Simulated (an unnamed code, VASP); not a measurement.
**One calculation of Si4NiPt3, two programs**

```
Si Ni Pt
1.0
     4.78716    0.00000    0.00000
     0.00000    4.78716    0.00000
     0.00000    0.00000    4.94389
Si Ni Pt
4 1 3
Direct
  0.00000 0.00000 0.14632
  0.50000 0.50000 0.17045
  0.50000 0.00000 0.83486
  0.00000 0.50000 0.83486
  0.00000 0.00000 0.67404
  0.50000 0.50000 0.68077
  0.50000 0.00000 0.32935
  0.00000 0.50000 0.32935
```

Alike in both runs: functional PBE; k mesh 8 × 8 × 8; occupations fermi-dirac, width 0.15 eV; no spin polarisation.

The unnamed code relaxed the structure, and its values are those at the end. VASP's run is a single point on that final structure, the one shown.

|  | VASP | unnamed code |
| --- | --- | --- |
| version | VASP 6.6.1 | unnamed code |
| potentials or method | VASP PAW PBE potentials, release 64 (Si, Ni, Pt) | scalar-relativistic, plane waves, PAW |
| plane-wave cutoff (eV) | 600 | 420 |
| valence electrons in the cell | 56 | 88 |

The unnamed code gave:

| Item | Value |
| --- | --- |
| gap on the k mesh at the Fermi level (eV) | none |
| pressure (GPa) | 0.0 |
| rms of the force components (eV/Å) | 0.000 |

Task: Estimate VASP's values.

Result: gap on the k mesh at the Fermi level (eV): none; pressure (GPa): 0.0; rms of the force components (eV/Å): 0.004.

A gap of «none» marks a metal or a gap that the smearing closes. With one functional, cell and mesh, what is left measures potentials, basis and numerics. VASP's potentials hold 56 valence electrons a cell and the unnamed code's 88, so a difference there can come from the potentials and not from the codes.

Neither program's run includes spin-orbit coupling.

How long it took:

- unnamed code: 72 s of wall time on 4 threads of an Intel Xeon Platinum 8175M (Skylake/Cascade Lake), started by `dft run input.yaml --threads 4 --pin off --max-ram 8192MiB --backend cpu --events-out ev --progress --plain --runs-dir out`.

Each run was timed once on a shared host, so it is rough. The unnamed code's time covers its whole relaxation, of 7 steps. The unnamed code was a development build.
